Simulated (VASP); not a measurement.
InSe2: single point with PBEsol

InSe2:

```xyz
6
Lattice="3.8328 0.0000 0.0000 0.0000 3.8328 0.0000 0.0000 0.0000 9.3405" Properties=species:S:1:pos:R:3 pbc="T T T"
In   -0.0467    1.8697    6.5861
In    1.8697   -0.0467    2.7544
Se   -0.0381    1.8783    3.4279
Se    1.8783   -0.0381    5.9127
Se    0.1061    0.1061    0.0000
Se    2.0225    2.0225    0.0000
```

This cell differs from its parent crystal: atoms displaced along a vibrational mode.

```json
{
  "Program": "VASP 6.6.1",
  "Task": "single point",
  "Functional": "PBEsol",
  "Potentials or basis": "VASP PAW PBE potentials, release 64 (In_d, Se)",
  "Cutoff": "520 eV",
  "k mesh": "12 × 12 × 6",
  "Occupations": "gaussian, width 0.15 eV",
  "Spin": "no spin polarisation",
  "Dipole correction": "no",
  "Further INCAR settings": "ALGO = Normal; EDIFF = 1e-06; NBANDS = 34"
}
```

| Quantity | Value |
| --- | --- |
| Pressure | 0.0 GPa |
| Largest force | 0.032 eV/Å |
| Band gap on the k mesh | zero (bands 25 and 26 overlap by 2.01 eV) |

Forces in eV/Å, atoms in the order of the input:
```
In  -0.013 -0.013 -0.013
In  -0.013 -0.013  0.013
Se  -0.010 -0.010 -0.012
Se  -0.010 -0.010  0.012
Se   0.023  0.023  0.000
Se   0.023  0.023  0.000
```

Stress tensor (GPa, compression positive):
```
-0.09 -0.03  0.00
-0.03 -0.09  0.00
 0.00  0.00  0.17
```

Levels at points of the mesh, in eV from the Fermi level:
```tsv
k point	band 22	band 23	band 24	band 25	band 26	band 27	band 28	band 29
(0.00, 0.00, 0.00)	-1.86	-1.70	-1.69	0.29	0.78	3.09	3.09	3.31
(0.50, 0.00, 0.00)	-1.91	-1.25	-1.25	-0.89	-0.89	2.01	2.01	3.17
(0.50, 0.50, 0.00)	-3.68	-1.50	-1.50	-0.95	-0.93	2.69	2.74	3.94
(0.00, 0.00, 0.50)	-1.61	-1.61	-0.84	0.27	0.84	2.09	3.09	3.10
(0.50, 0.00, 0.50)	-1.59	-0.91	-0.91	-0.85	-0.85	1.31	1.31	3.71
(0.50, 0.50, 0.50)	-3.48	-2.02	-1.81	-1.44	-1.19	3.70	3.72	4.86
```

It took 10 min on 1 thread of Intel(R) Xeon(R) Platinum 8259CL CPU @ 2.50GHz (Skylake/Cascade Lake) (shared host), peak memory 0.7 GiB.

Caveat: the cell differs from its parent crystal (atoms displaced along a vibrational mode); the PAW data sets were made with another functional, which shifts forces and pressure a little; spin-orbit coupling is left out, which moves the levels of the heavy elements.
